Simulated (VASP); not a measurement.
# MnPb3 (Pm-3m) in VASP: a series of runs, part 2 of 2

VASP 6.6.1. The steps go on from the part before.

## 4. Single point, PBE, collinear spin, ferromagnetic start

This run uses another cell than the first one, of 27.62 Å³/atom.

Contents of INCAR:

```
SYSTEM = MnPb3
ALGO = Normal
EDIFF = 1E-6
ENCUT = 520
GGA = PE
ISIF = 2
ISMEAR = 0
ISPIN = 2
LASPH = .True.
LCHARG = .False.
LMAXMIX = 4
LORBIT = 11
LREAL = .False.
LWAVE = .False.
MAGMOM = 0 0 0 4.53
NBANDS = 40
NELM = 150
PREC = Accurate
SIGMA = 0.1
```

Contents of KPOINTS:

```
k-points
0
Gamma
  4 4 4
  0 0 0
```

Contents of POSCAR:

```
MnPb3
1.0
    4.7982961324      0.0000000000      0.0000000000
    0.0000000000      4.7982961324      0.0000000000
    0.0000000000      0.0000000000      4.7982961324
Pb Mn
3 1
Direct
    0.0000000000      0.5000000000      0.5000000000
    0.5000000000      0.0000000000      0.5000000000
    0.5000000000      0.5000000000      0.0000000000
    0.0000000000      0.0000000000      0.0000000000
```

Potentials or basis: VASP PAW PBE potentials, release 64 (Pb_d, Mn_pv).

Run with:

```console
$ cat potpaw_PBE.64/Pb_d/POTCAR potpaw_PBE.64/Mn_pv/POTCAR > POTCAR
$ mpirun -np 1 vasp_std > vasp.out
```

OUTCAR:

```text
SYSTEM = MnPb3
   EDIFF = 1E-6
   ENCUT = 520
   GGA = PE
   ISIF = 2
   ISMEAR = 0
   ISPIN = 2
   LASPH = .True.
   LORBIT = 11
   LREAL = .False.
   NELM = 150
   PREC = Accurate

 ion  position               nearest neighbor table
   1  0.000  0.500  0.500-   2 3.39   3 3.39   4 3.39   3 3.39   4 3.39   2 3.39   4 3.39   4 3.39
                             2 3.39   3 3.39   3 3.39   2 3.39
   2  0.500  0.000  0.500-   1 3.39   3 3.39   4 3.39   3 3.39   4 3.39   1 3.39   3 3.39   3 3.39
                             1 3.39   4 3.39   4 3.39   1 3.39
   3  0.500  0.500  0.000-   1 3.39   2 3.39   4 3.39   1 3.39   2 3.39   2 3.39   4 3.39   2 3.39
                             1 3.39   4 3.39   1 3.39   4 3.39
   4  0.000  0.000  0.000-   1 3.39   2 3.39   3 3.39   1 3.39   2 3.39   1 3.39   3 3.39   1 3.39
                             2 3.39   3 3.39   2 3.39   3 3.39

  LATTYP: Found a simple cubic cell.
 ALAT       =     4.7982961324

  Lattice vectors:

 A1 = (   4.7982961324,   0.0000000000,   0.0000000000)
 A2 = (   0.0000000000,   4.7982961324,   0.0000000000)
[... 1035 lines left out ...]
  FORCE on cell =-STRESS in cart. coord.  units (eV):
  Direction    XX          YY          ZZ          XY          YZ          ZX
  --------------------------------------------------------------------------------------
  -------------------------------------------------------------------------------------
  Total        0.3010329      0.3010329      0.3010329      0.0000000      0.0000000      0.0000000
  in kB        4.3657958      4.3657958      4.3657958      0.0000000      0.0000000      0.0000000
  external PRESSURE =       4.3657958 kB  Pullay stress =       0.0000000 kB

 VOLUME and BASIS-vectors are now :
 -----------------------------------------------------------------------------
  energy-cutoff  :      520.00
  volume of cell :      110.47
      direct lattice vectors                 reciprocal lattice vectors
     4.798296132  0.000000000  0.000000000     0.208407312  0.000000000  0.000000000
     0.000000000  4.798296132  0.000000000     0.000000000  0.208407312  0.000000000
     0.000000000  0.000000000  4.798296132     0.000000000  0.000000000  0.208407312

 POSITION                                       TOTAL-FORCE (eV/Angst)
 -----------------------------------------------------------------------------------
      0.00000      2.39915      2.39915         0.000000      0.000000      0.000000
      2.39915      0.00000      2.39915         0.000000      0.000000      0.000000
      2.39915      2.39915      0.00000         0.000000      0.000000      0.000000
      0.00000      0.00000      0.00000         0.000000      0.000000      0.000000
 -----------------------------------------------------------------------------------
    total drift:                                0.000000      0.000000      0.000000

  FREE ENERGIE OF THE ION-ELECTRON SYSTEM (eV)
  ---------------------------------------------------
  free  energy   TOTEN  =       -18.2684513144 eV

  energy  without entropy=      -18.2513787987  energy(sigma->0) =      -18.25991506

 total charge

# of ion       s       p       d       tot
------------------------------------------
    1        1.384   0.789   9.811  11.984
    2        1.384   0.789   9.811  11.984
    3        1.384   0.789   9.811  11.984
    4        0.262   6.092   4.925  11.279
--------------------------------------------------
tot          4.414   8.459  34.358  47.232

 magnetization (x)

# of ion       s       p       d       tot
------------------------------------------
    1        0.011  -0.015   0.003  -0.000
    2        0.011  -0.015   0.003  -0.000
    3        0.011  -0.015   0.003  -0.000
    4        0.064   0.029   4.048   4.141
--------------------------------------------------
tot          0.098  -0.016   4.058   4.140
```

OSZICAR:

```text
N       E                     dE             d eps       ncg     rms          rms(c)
DAV:   1     0.687382183559E+03    0.68738E+03   -0.27227E+04  1616   0.167E+03
DAV:   2     0.486436438129E+02   -0.63874E+03   -0.61810E+03  1608   0.487E+02
DAV:   3    -0.164366947698E+02   -0.65080E+02   -0.63343E+02  1896   0.184E+02
DAV:   4    -0.192985846163E+02   -0.28619E+01   -0.28583E+01  1896   0.413E+01
DAV:   5    -0.194264919927E+02   -0.12791E+00   -0.12790E+00  2200   0.856E+00    0.855E+00
DAV:   6    -0.213600645130E+02   -0.19336E+01   -0.25587E+01  1736   0.201E+01    0.292E+01
DAV:   7    -0.182324685137E+02    0.31276E+01   -0.27153E+01  1728   0.188E+01    0.774E+00
DAV:   8    -0.183484669858E+02   -0.11600E+00   -0.38861E-01  1872   0.318E+00    0.445E+00
DAV:   9    -0.182766990592E+02    0.71768E-01   -0.31615E-01  1720   0.287E+00    0.124E+00
DAV:  10    -0.182638785771E+02    0.12820E-01   -0.88680E-02  2032   0.117E+00    0.916E-01
DAV:  11    -0.182690700084E+02   -0.51914E-02   -0.16508E-02  1880   0.610E-01    0.519E-01
DAV:  12    -0.182683361259E+02    0.73388E-03   -0.38642E-03  1824   0.340E-01    0.775E-02
DAV:  13    -0.182684363161E+02   -0.10019E-03   -0.47275E-04  1880   0.935E-02    0.646E-02
DAV:  14    -0.182684506820E+02   -0.14366E-04   -0.79444E-05  1720   0.551E-02    0.355E-02
DAV:  15    -0.182684503637E+02    0.31832E-06   -0.20269E-05  1680   0.230E-02    0.858E-03
DAV:  16    -0.182684513144E+02   -0.95072E-06   -0.23551E-06  1448   0.979E-03
   1 F= -.18268451E+02 E0= -.18259915E+02  d E =-.170725E-01  mag=     4.4590
```

stdout:

```text
POSCAR found type information on POSCAR PbMn
 POSCAR found :  2 types and       4 ions
 scaLAPACK will be used
 LDA part: xc-table for (Slater+PW92), standard interpolation
 POSCAR, INCAR and KPOINTS ok, starting setup
 FFT: planning ... GRIDC
 FFT: planning ... GRID_SOFT
 FFT: planning ... GRID
 WAVECAR not read
 entering main loop
```

Wall time 77 s (1 thread of Intel Xeon Platinum 8375C at 2.90GHz (Ice Lake), shared host); peak memory 0.27 GiB.

What came out:

```
Free energy                                           : -18.2685 eV
Pressure                                              : 0.4 GPa
Net moment                                            : 4.46 μB per cell
Site moments                                          : Pb -0.00; Mn +4.14 μB
Valence electrons inside the program's atomic spheres : Pb 11.98; Mn 11.28
```

Levels at points of the mesh, in eV from the Fermi level:
Spin up:
| k point | band 28 | band 29 | band 30 | band 31 | band 32 | band 33 |
| --- | --- | --- | --- | --- | --- | --- |
| (0.00, 0.00, 0.00) | -2.73 | -2.73 | -0.38 | 2.76 | 2.76 | 2.76 |
| (0.50, 0.00, 0.00) | -0.69 | -0.69 | -0.08 | -0.08 | 1.11 | 1.34 |
| (0.50, 0.50, 0.00) | -0.78 | 0.28 | 0.28 | 0.78 | 1.39 | 1.39 |
| (0.50, 0.50, 0.50) | -2.79 | -2.79 | -2.79 | -1.45 | 6.42 | 6.42 |
Spin down:
| k point | band 22 | band 23 | band 24 | band 25 | band 26 | band 27 | band 28 | band 29 |
| --- | --- | --- | --- | --- | --- | --- | --- | --- |
| (0.00, 0.00, 0.00) | -2.65 | -2.65 | -2.65 | 0.66 | 0.66 | 0.66 | 0.68 | 0.78 |
| (0.50, 0.00, 0.00) | -1.68 | -1.68 | -1.03 | -0.77 | 0.07 | 0.07 | 0.67 | 0.89 |
| (0.50, 0.50, 0.00) | -4.23 | -0.72 | -0.54 | -0.54 | 0.40 | 0.40 | 0.68 | 0.78 |
| (0.50, 0.50, 0.50) | -4.31 | -3.43 | -3.43 | -3.43 | -0.28 | 0.89 | 0.89 | 0.99 |

Caveat: spin-orbit coupling is left out, which moves the levels of the heavy elements.

## 5. Relaxation of cell and atoms, PBE, collinear spin, ferromagnetic start

Contents of INCAR:

```
PREC     = Accurate       # precision mode
ENCUT    = 600            # plane-wave cutoff, eV
EDIFF    = 1E-7           # SCF threshold, eV
ISMEAR   = 0              # smearing method
SIGMA    = 0.1            # smearing width, eV
LREAL    = False          # projectors in reciprocal space
LASPH    = True           # aspherical terms in the spheres
NELM     = 150            # most SCF steps
ALGO     = Normal         # electronic algorithm
ISIF     = 3              # what is computed and relaxed
LWAVE    = False          # write WAVECAR
LCHARG   = False          # write CHGCAR
ISPIN    = 2              # spin polarisation
MAGMOM   = 0 0 0 4.53     # initial moments
LORBIT   = 11             # projections on sites
LMAXMIX  = 4              # l up to which the mixer works
GGA      = PE             # functional
IBRION   = 2              # ionic algorithm
NSW      = 100            # ionic steps
EDIFFG   = -0.05          # ionic threshold
```

Contents of KPOINTS:

```
regular mesh
0
Gamma
  4 4 4
```

Contents of POSCAR:

```
MnPb3
1.0
    4.5339003520      0.0000000000      0.0000000000
    0.0000000000      4.5339003520      0.0000000000
    0.0000000000      0.0000000000      4.5339003520
Pb Mn
3 1
Direct
    0.0000000000      0.5000000000      0.5000000000
    0.5000000000      0.0000000000      0.5000000000
    0.5000000000      0.5000000000      0.0000000000
    0.0000000000      0.0000000000      0.0000000000
```

Potentials or basis: VASP PAW PBE potentials, release 64 (Pb_d, Mn_pv).

Run with:

```console
$ cat potpaw_PBE.64/Pb_d/POTCAR potpaw_PBE.64/Mn_pv/POTCAR > POTCAR
$ mpirun -np 1 vasp_std > vasp.out
```

OUTCAR:

```text
PREC = Accurate
   ENCUT = 600
   EDIFF = 1E-7
   ISMEAR = 0
   LREAL = False
   LASPH = True
   NELM = 150
   ISIF = 3
   ISPIN = 2
   LORBIT = 11
   GGA = PE
   IBRION = 2
   NSW = 100
   EDIFFG = -0.05

 ion  position               nearest neighbor table
   1  0.000  0.500  0.500-   2 3.21   3 3.21   4 3.21   3 3.21   4 3.21   2 3.21   4 3.21   4 3.21
                             2 3.21   3 3.21   3 3.21   2 3.21
   2  0.500  0.000  0.500-   1 3.21   3 3.21   4 3.21   3 3.21   4 3.21   1 3.21   3 3.21   3 3.21
                             1 3.21   4 3.21   4 3.21   1 3.21
   3  0.500  0.500  0.000-   1 3.21   2 3.21   4 3.21   1 3.21   2 3.21   2 3.21   4 3.21   2 3.21
                             1 3.21   4 3.21   1 3.21   4 3.21
   4  0.000  0.000  0.000-   1 3.21   2 3.21   3 3.21   1 3.21   2 3.21   1 3.21   3 3.21   1 3.21
                             2 3.21   3 3.21   2 3.21   3 3.21

  LATTYP: Found a simple cubic cell.
 ALAT       =     4.5339003520

  Lattice vectors:

 A1 = (   4.5339003520,   0.0000000000,   0.0000000000)
 A2 = (   0.0000000000,   4.5339003520,   0.0000000000)
 A3 = (   0.0000000000,   0.0000000000,   4.5339003520)

Analysis of symmetry for initial positions (statically):
=====================================================================
 Subroutine PRICEL returns:
 Original cell was already a primitive cell.

 Routine SETGRP: Setting up the symmetry group for a
 simple cubic supercell.

 Subroutine GETGRP returns: Found 48 space group operations
 (whereof 48 operations were pure point group operations)
 out of a pool of 48 trial point group operations.

The static configuration has the point symmetry O_h .

Analysis of symmetry for dynamics (positions and initial velocities):
=====================================================================
 Subroutine PRICEL returns:
 Original cell was already a primitive cell.

 Routine SETGRP: Setting up the symmetry group for a
 simple cubic supercell.

 Subroutine GETGRP returns: Found 48 space group operations
 (whereof 48 operations were pure point group operations)
 out of a pool of 48 trial point group operations.

The dynamic configuration has the point symmetry O_h .

Analysis of structural, dynamic, and magnetic symmetry:
=====================================================================
 Subroutine PRICEL returns:
 Original cell was already a primitive cell.

 Routine SETGRP: Setting up the symmetry group for a
 simple cubic supercell.

 Subroutine GETGRP returns: Found 48 space group operations
 (whereof 48 operations were pure point group operations)
 out of a pool of 48 trial point group operations.

The overall configuration has the point symmetry O_h .

 Subroutine INISYM returns: Found 48 space group operations
 (whereof 48 operations are pure point group operations),
 and found     1 'primitive' translations

----------------------------------------------------------------------------------------

                                     Primitive cell

  volume of cell :      93.2000

  direct lattice vectors                    reciprocal lattice vectors
     4.533900352  0.000000000  0.000000000     0.220560648  0.000000000  0.000000000
     0.000000000  4.533900352  0.000000000     0.000000000  0.220560648  0.000000000
     0.000000000  0.000000000  4.533900352     0.000000000  0.000000000  0.220560648

  length of vectors
     4.533900352  4.533900352  4.533900352     0.220560648  0.220560648  0.220560648

[... 65 lines left out ...]
   LSORBIT =      F    spin-orbit coupling
   LASPH  =      T    aspherical Exc in radial PAW
   ENCUT  =  600.0 eV  44.10 Ry    6.64 a.u.   9.06  9.06  9.06*2*pi/ulx,y,z
   NELM   =    150;   NELMIN=  2; NELMDL= -5     # of ELM steps
   EDIFF  = 0.1E-06   stopping-criterion for ELM
   LREAL  =      F    real-space projection
   EDIFFG = -.5E-01   stopping-criterion for IOM
   NSW    =    100    number of steps for IOM
   IBRION =      2    ionic relax: 0-MD 1-quasi-New 2-CG
   NFREE  =      1    steps in history (QN), initial steepest desc. (CG)
   ISIF   =      3    stress and relaxation
   ISYM   =      2    0-nonsym 1-usesym 2-fastsym
   POTIM  = 0.5000    time-step for ionic-motion
   TEBEG  =    0.0;   TEEND  =   0.0 temperature during run
   PSTRESS=    0.0 pullay stress
   NELECT =      55.0000    total number of electrons
   NUPDOWN=      -1.0000    fix difference up-down
   EMIN   =  10.00;   EMAX   =-10.00  energy-range for DOS
   EFERMI =   0.00;   METHOD = LEGACY
   ISMEAR =     0;   SIGMA  =   0.10  broadening in eV -4-tet -1-fermi 0-gaus
   EFERMI_NEDOS =   21; number of points for ismear=-14 and -15
   IALGO  =     38    algorithm
   IMIX   =      4    mixing-type and parameters
     AMIX     =   0.40;   BMIX     =  1.00
     AMIX_MAG =   1.60;   BMIX_MAG =  1.00
  volume/ion in A,a.u.               =      23.30       157.24
  Fermi-wavevector in a.u.,A,eV,Ry     =   1.373168  2.594912 25.655024  1.885591
  Thomas-Fermi vector in A             =   2.498710
   LORBIT       =     11    0 simple, 1 ext, 2 COOP (PROOUT), +10 PAW based schemes
   GGA     = PE    functional components
   LHFCALC =     F    Hartree Fock is set to
   AEXX    =    0.0000 exact exchange contribution
   IVDW    =     0    specifies the selected vdW correction
   LEPSILON=     F    determine dielectric tensor
   LRPA    =     F    only Hartree local field effects (RPA)
 conjugate gradient relaxation of ions
 spin polarized calculation
 Gauss-broadening in eV      SIGMA  =   0.10
  energy-cutoff  :      600.00
  volume of cell :       93.20
 maximum number of plane-waves:      3136
   NGX = 19   NGY = 19   NGZ = 19

--------------------------------------- Ionic step        1  -------------------------------------------

 number of electron      55.0000034 magnetization       4.1800505

 Free energy of the ion-electron system (eV)
  ---------------------------------------------------
  ext. energy  EPLUGINS =         0.00000000
  ---------------------------------------------------
  free energy    TOTEN  =       -17.71151823 eV

  energy without entropy =      -17.70074167  energy(sigma->0) =      -17.70612995

------------------------ aborting loop because EDIFF is reached ----------------------------------------

  FORCE on cell =-STRESS in cart. coord.  units (eV):
  Direction    XX          YY          ZZ          XY          YZ          ZX
  --------------------------------------------------------------------------------------
  -------------------------------------------------------------------------------------
  Total        6.7201010      6.7201010      6.7201010      0.0000000      0.0000000      0.0000000
  in kB      115.5235350    115.5235350    115.5235350      0.0000000      0.0000000      0.0000000
  external PRESSURE =     115.5235350 kB  Pullay stress =       0.0000000 kB
[... 27 lines left out ...]
 number of electron      55.0000002 magnetization      -0.0000276

 number of electron      55.0000002 magnetization       0.0000135

 E-fermi :   5.9974     XC(G=0):  -9.9769

 val. band max:        5.9949811399   @ k =   0.5000   0.5000   0.5000
 cond. band min:       5.9988351713   @ k =   0.5000   0.2500   0.0000
 fundamental gap:      0.0038540314
 Fermi energy:         5.9974129174

 spin component 1

 k-point     1 :       0.0000    0.0000    0.0000
  band No.  band energies     occupation
      1     -41.3751      1.00000
      2     -41.3751      1.00000
      3     -41.3751      1.00000
      4     -10.9860      1.00000
      5     -10.9860      1.00000
      6     -10.9860      1.00000
[... 871 lines left out ...]
 number of electron      54.9999948 magnetization       0.0000356

 number of electron      54.9999948 magnetization      -0.0000096

 Free energy of the ion-electron system (eV)
  ---------------------------------------------------
  ext. energy  EPLUGINS =         0.00000000
  ---------------------------------------------------
  free energy    TOTEN  =       -15.93792665 eV

  energy without entropy =      -15.86012417  energy(sigma->0) =      -15.89902541

 E-fermi :   7.6156     XC(G=0): -10.6675

 val. band max:        7.6120720852   @ k =   0.5000   0.2500   0.2500
 cond. band min:       7.6231956053   @ k =   0.2500   0.2500   0.2500
 fundamental gap:      0.0111235201
 Fermi energy:         7.6156059162

 spin component 1

 k-point     1 :       0.0000    0.0000    0.0000
  band No.  band energies     occupation
      1     -39.7294      1.00000
      2     -39.7294      1.00000
      3     -39.7294      1.00000
      4      -9.6660      1.00000
      5      -9.6660      1.00000
      6      -9.6660      1.00000
[... 783 lines left out ...]
  FREE ENERGIE OF THE ION-ELECTRON SYSTEM (eV)
  ---------------------------------------------------
  free  energy   TOTEN  =       -15.9379266451 eV

  energy  without entropy=      -15.8601241669  energy(sigma->0) =      -15.89902541

 reached required accuracy - stopping structural energy minimisation

 total charge

# of ion       s       p       d       tot
------------------------------------------
    1        1.371   0.806   9.820  11.997
    2        1.371   0.806   9.820  11.997
    3        1.371   0.806   9.820  11.997
    4        0.237   6.065   5.149  11.451
--------------------------------------------------
tot          4.349   8.483  34.609  47.441

 magnetization (x)

# of ion       s       p       d       tot
------------------------------------------
    1        0.000   0.000  -0.000   0.000
    2        0.000   0.000  -0.000   0.000
    3        0.000   0.000  -0.000   0.000
    4        0.000   0.000  -0.000  -0.000
--------------------------------------------------
tot          0.000   0.000  -0.000  -0.000
```

It took 7.5 min on 1 thread of Intel Xeon Platinum 8375C at 2.90GHz (Ice Lake), shared host; peak memory 0.28 GiB.

Results:

```yaml
Free_energy: -15.9379 eV
Relaxed_volume: 25.51 Å³/atom
Relaxed_cell: a = 4.673 Å, b = 4.673 Å, c = 4.673 Å, α = 90.00°, β = 90.00°, γ = 90.00°
Space_group_after_relaxing_to_0.1_Å: Pm-3m (No. 221)
Pressure_after_relaxing: 0.0 GPa
Net_moment: 0.00 μB per cell
Valence_electrons_inside_the_program's_atomic_spheres: Pb 12.00; Mn 11.45
```

Final structure:
```
CELL_PARAMETERS angstrom
4.67277 0.00000 0.00000
0.00000 4.67277 0.00000
0.00000 0.00000 4.67277
ATOMIC_POSITIONS crystal
Pb 0.00000 0.50000 0.50000
Pb 0.50000 0.00000 0.50000
Pb 0.50000 0.50000 0.00000
Mn 0.00000 0.00000 0.00000
```

Caveat: the moments typed at the start vanished in this run; spin-orbit coupling is left out, which moves the levels of the heavy elements.

## 6. Overview

```csv
spin,cell,k mesh,gap on the mesh (eV),pressure (GPa),moment (μB)
"collinear, ferromagnetic start","a = 4.534 Å, 4 atoms",4 × 4 × 4,none,11.5,4.18
off,"a = 4.806 Å, 4 atoms",10 × 10 × 10,none,-3.8,-
"collinear, ferromagnetic start","a = 4.798 Å, 4 atoms",4 × 4 × 4,none,0.4,4.46
```

Alike in all rows: task single point; level PBE; potentials or basis VASP PAW PBE potentials, release 64 (Pb_d, Mn_pv); cutoff (eV) 520; smearing gaussian 0.1 eV.

Caveats: spin-orbit coupling is left out, which moves the levels of the heavy elements; the cell stands under pressure (at least some runs); the cell stands under tension (at least some runs).

Total energies depend on the potentials used, so only differences within one code and one set of settings carry meaning.

The gap in the log of VASP goes by the Fermi energy; the results here count the filled bands.